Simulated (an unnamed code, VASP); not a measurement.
Li2MgGeS4: VASP beside the unnamed code

The input INCAR:

```
  PREC = Accurate
  ENCUT = 520
  EDIFF = 1E-7
  ISMEAR = 0
  SIGMA = 0.01
  LREAL = F
  LASPH = T
  NELM = 100
  ALGO = Normal
  ISIF = 2
  LWAVE = F
  LCHARG = F
  GGA = PE
  NBANDS = 33
```

File KPOINTS:

```
Automatic mesh
0
Gamma
  6 6 6
```

The input POSCAR:

```
Li2MgGeS4
1.0
   -2.7158212067      2.7158212067      5.5369424659
    2.7158212067     -2.7158212067      5.5369424659
    2.7158212067      2.7158212067     -5.5369424659
Li Mg Ge S
2 1 1 4
Direct
    0.7500000000      0.2500000000      0.5000000000
    0.2500000000      0.7500000000      0.5000000000
    0.0000000000      0.0000000000      0.0000000000
    0.5000000000      0.5000000000      0.0000000000
    0.8527298936      0.8527298936      0.4625984506
    0.1472701064      0.6098685570      0.0000000000
    0.6098685570      0.1472701064      0.0000000000
    0.3901314430      0.3901314430      0.5374015494
```

Input for the unnamed code:

```yaml
crystal:
  lattice:
    - [-2.7158212067, 2.7158212067, 5.5369424659]
    - [2.7158212067, -2.7158212067, 5.5369424659]
    - [2.7158212067, 2.7158212067, -5.5369424659]
  atoms:
    - { symbol: Li, position: [0.75, 0.25, 0.5] }
    - { symbol: Li, position: [0.25, 0.75, 0.5] }
    - { symbol: Mg, position: [0.0, 0.0, 0.0] }
    - { symbol: Ge, position: [0.5, 0.5, 0.0] }
    - { symbol: S, position: [0.8527298936, 0.8527298936, 0.4625984506] }
    - { symbol: S, position: [0.1472701064, 0.609868557, 0.0] }
    - { symbol: S, position: [0.609868557, 0.1472701064, 0.0] }
    - { symbol: S, position: [0.390131443, 0.390131443, 0.5374015494] }
kpoints:
  mp_grid: { grid: [6, 6, 6] }
hamiltonian:
  xc: pbe
scf:
  occupations: { method: fixed }
  n_extra_bands: 6
output:
  forces: true
  stress: true
  eigenvalues: true
```

Alike in both runs: task single point; functional PBE; k mesh 6 × 6 × 6; no spin polarisation.

```csv
,VASP,unnamed code
version,VASP 6.6.1,unnamed code
potentials or method,"VASP PAW PBE potentials, release 64 (Li_sv, Mg, Ge_d, S)","plane waves, PAW"
plane-wave cutoff (eV),520,420
occupations,"gaussian, width 0.01 eV",fixed
valence electrons in the cell,46,54
```

```csv
,VASP,unnamed code,unnamed code less VASP
gap on the k mesh at the Fermi level (eV),2.67,2.65,-0.018
rms of the force components (eV/Å),0.070,0.081,+0.0118
```

Atom by atom the forces differ by 0.012 eV/Å (rms over components). VASP's potentials hold 46 valence electrons a cell and the unnamed code's 54, so a difference there can come from the potentials and not from the codes.

Noted on VASP's run: the cutoff is under 1.25 times that of the potentials, so the pressure is a little rough.

Time and hardware:

- unnamed code: 8 s of wall time on 2 threads of an Arm Neoverse V1, started by `dft run input.yaml --threads 2 --pin off --max-ram 3686MiB --backend cpu --events-out ev --progress --plain --runs-dir out`.

Each run was timed once on a shared host, so it is rough. A run may also have computed things that aren't shown. The unnamed code was a development build. These times show the scale of the cost.
